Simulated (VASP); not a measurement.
Runs of VASP 6.6.1 on AlCo (CsCl type). The structure is that of space group Pm-3m (No. 221), or close to it. The cells are those of the table. 

```tsv
cell	gap on the mesh (eV)	pressure (GPa)
a = 2.888 Å, 2 atoms	none	-13.9
a = 2.831 Å, 2 atoms	none	-4.3
a = 2.859 Å, 2 atoms	none	-9.4
a = 2.802 Å, 2 atoms	none	(a)
```

Alike in all rows: task single point; level HSE06; potentials or basis VASP PAW PBE potentials, release 64 (Co_sv, Al); no spin polarisation; k mesh 4 × 4 × 4; cutoff (eV) 510; smearing fermi-dirac 0.1 eV.

Q: Fill in the values left out.

A: (a) 2.0.

Caveats: all runs use coarse meshes; the PAW data sets were made with another functional, which shifts forces and pressure a little; the run has no spin polarisation.

A gap of «none» marks levels without a gap at the run's occupations.

Run times: 4 timed runs behind this (HSE06 single point; inputs of 2 atoms) took 99 s to 3.1 min of wall time each, on one MPI rank of various AMD EPYC and Intel Xeon processors. Launch command: `mpirun -np 1 vasp_std > vasp.out`. The hosts were shared with other jobs.
